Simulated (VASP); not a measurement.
# W (Im-3m) in VASP: single point with PBE

Aim: the single point of W with PBE.

Everything below comes from runs of VASP 6.6.1. Logs are shortened: lines on timing, memory, paths and dates and some standing lists are left out, and cuts for length are marked.

## 1. The cell of the first run

It takes space group Im-3m (No. 229, cubic). The conventional cell has a = 3.085 Å, b = 3.085 Å, c = 3.085 Å, α = 90.00°, β = 90.00°, γ = 90.00°. Within 3.5 Å of W (site symmetry m-3m) lie 14 W at 2.67 to 3.09 Å.

## 2. Single point, PBE (14.69 Å³/atom)

Input file INCAR:

```
ALGO     = Normal         # electronic algorithm
EDIFF    = 1E-6           # SCF threshold, eV
ENCUT    = 500            # plane-wave cutoff, eV
GGA      = PE             # functional
GGA_COMPAT= False        
ISIF     = 2              # what is computed and relaxed
ISMEAR   = 0              # smearing method
LASPH    = True           # aspherical terms in the spheres
LCHARG   = True           # write CHGCAR
LELF     = True           # ELF
LREAL    = False          # projectors in reciprocal space
LVHAR    = True         
LWAVE    = False          # write WAVECAR
NBANDS   = 13             # bands
NELM     = 120            # most SCF steps
PREC     = Accurate       # precision mode
SIGMA    = 0.1            # smearing width, eV
```

Input file KPOINTS:

```
k-points
0
Gamma
  18 18 18
```

Input file POSCAR:

```
W
1.0
   -1.5426678996      1.5426678996      1.5426678996
    1.5426678996     -1.5426678996      1.5426678996
    1.5426678996      1.5426678996     -1.5426678996
W
1
Direct
    0.0000000000      0.0000000000      0.0000000000
```

Potentials or basis: VASP PAW PBE potentials, release 64 (W_sv).

Command:

```sh
$ cat potpaw_PBE.64/W_sv/POTCAR > POTCAR
$ mpirun -np 1 vasp_std > vasp.out
```

OUTCAR:

```text
EDIFF = 1E-6
   ENCUT = 500
   GGA = PE
   ISIF = 2
   ISMEAR = 0
   LASPH = True
   LREAL = False
   NELM = 120
   PREC = Accurate

 ion  position               nearest neighbor table
   1  0.000  0.000  0.000-

  LATTYP: Found a body centered cubic cell.
 ALAT       =     3.0853357992

  Lattice vectors:

 A1 = (  -1.5426678996,   1.5426678996,   1.5426678996)
 A2 = (   1.5426678996,  -1.5426678996,   1.5426678996)
 A3 = (   1.5426678996,   1.5426678996,  -1.5426678996)

Analysis of symmetry for initial positions (statically):
=====================================================================
 Subroutine PRICEL returns:
 Original cell was already a primitive cell.

 Routine SETGRP: Setting up the symmetry group for a
 body centered cubic supercell.

 Subroutine GETGRP returns: Found 48 space group operations
 (whereof 48 operations were pure point group operations)
 out of a pool of 48 trial point group operations.

The static configuration has the point symmetry O_h .

Analysis of symmetry for dynamics (positions and initial velocities):
=====================================================================
 Subroutine PRICEL returns:
 Original cell was already a primitive cell.

 Routine SETGRP: Setting up the symmetry group for a
 body centered cubic supercell.

 Subroutine GETGRP returns: Found 48 space group operations
 (whereof 48 operations were pure point group operations)
 out of a pool of 48 trial point group operations.

The dynamic configuration has the point symmetry O_h .

 Subroutine INISYM returns: Found 48 space group operations
 (whereof 48 operations are pure point group operations),
 and found     1 'primitive' translations

----------------------------------------------------------------------------------------

                                     Primitive cell

  volume of cell :      14.6851

  direct lattice vectors                    reciprocal lattice vectors
    -1.542667900  1.542667900  1.542667900     0.000000000  0.324113829  0.324113829
     1.542667900 -1.542667900  1.542667900     0.324113829  0.000000000  0.324113829
     1.542667900  1.542667900 -1.542667900     0.324113829  0.324113829  0.000000000

  length of vectors
     2.671979181  2.671979181  2.671979181     0.458366173  0.458366173  0.458366173

  position of ions in fractional coordinates (direct lattice)
     0.000000000  0.000000000  0.000000000

  ion indices of the primitive-cell ions
   primitive index   ion index
                 1           1

----------------------------------------------------------------------------------------

 KPOINTS: k-points

Automatic generation of k-mesh.
 Grid dimensions read from file:
 generate k-points for:   18   18   18

 Generating k-lattice:

  Cartesian coordinates                     Fractional coordinates (reciprocal lattice)
     0.000000000  0.018006324  0.018006324     0.055555556  0.000000000  0.000000000
     0.018006324  0.000000000  0.018006324     0.000000000  0.055555556  0.000000000
     0.018006324  0.018006324  0.000000000     0.000000000  0.000000000  0.055555556

  Length of vectors
     0.025464787  0.025464787  0.025464787

  Shift w.r.t. Gamma in fractional coordinates (k-lattice)
     0.000000000  0.000000000  0.000000000

 Subroutine IBZKPT returns following result:
 ===========================================

 Found    195 irreducible k-points:

 Following reciprocal coordinates:
            Coordinates               Weight
  0.000000  0.000000  0.000000      1.000000
  0.055556  0.000000  0.000000     12.000000
  0.111111  0.000000  0.000000     12.000000
  0.166667  0.000000  0.000000     12.000000
  0.222222  0.000000  0.000000     12.000000
  0.277778  0.000000  0.000000     12.000000
[... 16 lines left out ...]
  0.333333  0.111111 -0.000000     48.000000
  0.388889  0.111111  0.000000     48.000000
 [... further k-points ...]
   k-points           NKPTS =    195   k-points in BZ     NKDIM =    195   number of bands    NBANDS=     13
   number of dos      NEDOS =    301   number of ions     NIONS =      1
   total plane-waves  NPLWV =   8000
   dimension x,y,z NGX =    20 NGY =   20 NGZ =   20
   dimension x,y,z NGXF=    40 NGYF=   40 NGZF=   40
   ions per type =               1
   NGX,Y,Z   is equivalent  to a cutoff of  12.44, 12.44, 12.44 a.u.
   NGXF,Y,Z  is equivalent  to a cutoff of  24.89, 24.89, 24.89 a.u.
 SYSTEM =  unknown system
   PREC   = accura    normal or accurate (medium, high low for compatibility)
   ISTART =      0    job   : 0-new  1-cont  2-samecut
   ICHARG =      2    charge: 1-file 2-atom 10-const
   ISPIN  =      1    spin polarized calculation?
   LNONCOLLINEAR =      F non collinear calculations
   LSORBIT =      F    spin-orbit coupling
   LASPH  =      T    aspherical Exc in radial PAW
   ENCUT  =  500.0 eV  36.75 Ry    6.06 a.u.   4.87  4.87  4.87*2*pi/ulx,y,z
   NELM   =    120;   NELMIN=  2; NELMDL= -5     # of ELM steps
   EDIFF  = 0.1E-05   stopping-criterion for ELM
   LREAL  =      F    real-space projection
   EDIFFG = 0.1E-04   stopping-criterion for IOM
   NSW    =      0    number of steps for IOM
   IBRION =     -1    ionic relax: 0-MD 1-quasi-New 2-CG
   NFREE  =      0    steps in history (QN), initial steepest desc. (CG)
   ISIF   =      2    stress and relaxation
   ISYM   =      2    0-nonsym 1-usesym 2-fastsym
   POTIM  = 0.5000    time-step for ionic-motion
   TEBEG  =    0.0;   TEEND  =   0.0 temperature during run
   PSTRESS=    0.0 pullay stress
   NELECT =      14.0000    total number of electrons
   NUPDOWN=      -1.0000    fix difference up-down
   EMIN   =  10.00;   EMAX   =-10.00  energy-range for DOS
   EFERMI =   0.00;   METHOD = LEGACY
   ISMEAR =     0;   SIGMA  =   0.10  broadening in eV -4-tet -1-fermi 0-gaus
   EFERMI_NEDOS =   21; number of points for ismear=-14 and -15
   IALGO  =     38    algorithm
   IMIX   =      4    mixing-type and parameters
     AMIX     =   0.40;   BMIX     =  1.00
     AMIX_MAG =   1.60;   BMIX_MAG =  1.00
  volume/ion in A,a.u.               =      14.69        99.10
  Fermi-wavevector in a.u.,A,eV,Ry     =   1.611233  3.044789 35.321710  2.596072
  Thomas-Fermi vector in A             =   2.706656
   LORBIT       =      0    0 simple, 1 ext, 2 COOP (PROOUT), +10 PAW based schemes
   GGA     = PE    functional components
   LHFCALC =     F    Hartree Fock is set to
   AEXX    =    0.0000 exact exchange contribution
   IVDW    =     0    specifies the selected vdW correction
   LEPSILON=     F    determine dielectric tensor
   LRPA    =     F    only Hartree local field effects (RPA)
 non-spin polarized calculation
 Gauss-broadening in eV      SIGMA  =   0.10
  energy-cutoff  :      500.00
  volume of cell :       14.69
 maximum number of plane-waves:       384
   NGX =  9   NGY =  9   NGZ =  9

 number of electron      13.9999996 magnetization

 Free energy of the ion-electron system (eV)
  ---------------------------------------------------
  ext. energy  EPLUGINS =         0.00000000
  ---------------------------------------------------
  free energy    TOTEN  =       -12.79796097 eV

  energy without entropy =      -12.79426144  energy(sigma->0) =      -12.79611121

 E-fermi :  12.5764     XC(G=0): -14.0797

 val. band max:       12.5756282773   @ k =  -0.2778   0.3333   0.2222
 cond. band min:      12.5794292426   @ k =   0.5000   0.5000   0.2222
 fundamental gap:      0.0038009652
 Fermi energy:        12.5764407617

 k-point     1 :       0.0000    0.0000    0.0000
  band No.  band energies     occupation
      1     -61.5097      2.00000
      2     -24.9400      2.00000
      3     -24.9400      2.00000
      4     -24.9400      2.00000
      5       2.5318      2.00000
      6      11.2173      2.00000
      7      11.2173      2.00000
      8      11.2173      2.00000
      9      15.0273      0.00000
     10      15.0273      0.00000
     11      27.2672      0.00000
     12      27.2672      0.00000
     13      27.2672      0.00000

 k-point     2 :       0.0556    0.0000    0.0000
  band No.  band energies     occupation
      1     -61.5041      2.00000
      2     -24.9948      2.00000
      3     -24.9567      2.00000
      4     -24.9404      2.00000
      5       2.6970      2.00000
      6      11.1138      2.00000
      7      11.1941      2.00000
      8      11.3773      2.00000
      9      14.8542      0.00000
     10      15.0266      0.00000
     11      27.4146      0.00000
     12      27.5454      0.00000
     13      27.7001      0.00000

 k-point     3 :       0.1111    0.0000    0.0000
  band No.  band energies     occupation
      1     -61.4879      2.00000
      2     -25.1507      2.00000
      3     -25.0045      2.00000
      4     -24.9415      2.00000
      5       3.1715      2.00000
      6      10.8291      2.00000
      7      11.0939      2.00000
      8      11.8521      2.00000
      9      14.4914      0.00000
     10      15.0336      0.00000
     11      27.7935      0.00000
     12      28.3532      0.00000
     13      28.8146      0.00000
[... 305 lines left out ...]
 k-point    23 :       0.3333    0.1111   -0.0000
  band No.  band energies     occupation
      1     -61.3371      2.00000
      2     -26.3780      2.00000
      3     -25.4619      2.00000
      4     -25.0238      2.00000
      5       6.3443      2.00000
      6       8.9597      2.00000
      7      11.3145      2.00000
      8      14.7195      0.00000
      9      16.0554      0.00000
     10      18.5629      0.00000
     11      25.4513      0.00000
     12      26.7070      0.00000
     13      31.6868      0.00000

 k-point    24 :       0.3889    0.1111    0.0000
  band No.  band energies     occupation
      1     -61.3215      2.00000
      2     -26.4899      2.00000
      3     -25.5168      2.00000
      4     -25.0261      2.00000
      5       6.2873      2.00000
      6       8.8055      2.00000
      7      12.1288      2.00000
      8      14.8218      0.00000
      9      16.3260      0.00000
     10      19.7285      0.00000
     11      24.6023      0.00000
     12      25.6126      0.00000
     13      30.6080      0.00000

 [... further k-points ...]

------------------------ aborting loop because EDIFF is reached ----------------------------------------

  FORCE on cell =-STRESS in cart. coord.  units (eV):
  Direction    XX          YY          ZZ          XY          YZ          ZX
  --------------------------------------------------------------------------------------
  -------------------------------------------------------------------------------------
  Total        3.2917682      3.2917682      3.2917682     -0.0000000      0.0000000      0.0000000
  in kB      359.1389477    359.1389477    359.1389477     -0.0000000      0.0000000      0.0000000
  external PRESSURE =     359.1389477 kB  Pullay stress =       0.0000000 kB

 VOLUME and BASIS-vectors are now :
 -----------------------------------------------------------------------------
  energy-cutoff  :      500.00
  volume of cell :       14.69
      direct lattice vectors                 reciprocal lattice vectors
    -1.542667900  1.542667900  1.542667900     0.000000000  0.324113829  0.324113829
     1.542667900 -1.542667900  1.542667900     0.324113829  0.000000000  0.324113829
     1.542667900  1.542667900 -1.542667900     0.324113829  0.324113829  0.000000000

 POSITION                                       TOTAL-FORCE (eV/Angst)
 -----------------------------------------------------------------------------------
      0.00000      0.00000      0.00000         0.000000     -0.000000      0.000000
 -----------------------------------------------------------------------------------
    total drift:                                0.000000     -0.000000      0.000000

  FREE ENERGIE OF THE ION-ELECTRON SYSTEM (eV)
  ---------------------------------------------------
  free  energy   TOTEN  =       -12.7979609735 eV

  energy  without entropy=      -12.7942614411  energy(sigma->0) =      -12.79611121
```

It took 34 s on 1 thread of Intel Xeon (Emerald Rapids), shared host; peak memory 0.15 GiB.

What came out:

```
Free energy            : -12.7980 eV
Pressure               : 35.9 GPa
Band gap on the k mesh : zero (bands 7 and 8 overlap by 7.11 eV)
```

Levels at points of the mesh, in eV from the Fermi level:
| k point | band 3 | band 4 | band 5 | band 6 | band 7 | band 8 | band 9 | band 10 | band 11 | band 12 |
| --- | --- | --- | --- | --- | --- | --- | --- | --- | --- | --- |
| (0.00, 0.00, 0.00) | -37.52 | -37.52 | -10.04 | -1.36 | -1.36 | -1.36 | 2.45 | 2.45 | 14.69 | 14.69 |
| (0.50, 0.00, 0.00) | -38.05 | -37.53 | -6.79 | -3.95 | 0.99 | 2.40 | 3.48 | 6.88 | 11.69 | 12.40 |
| (0.50, 0.50, 0.50) | -38.66 | -38.66 | -6.47 | -6.47 | 5.75 | 5.75 | 5.75 | 8.91 | 8.91 | 8.91 |

Caveat: the cell stands under pressure; spin-orbit coupling is left out, which moves the levels of the heavy elements.
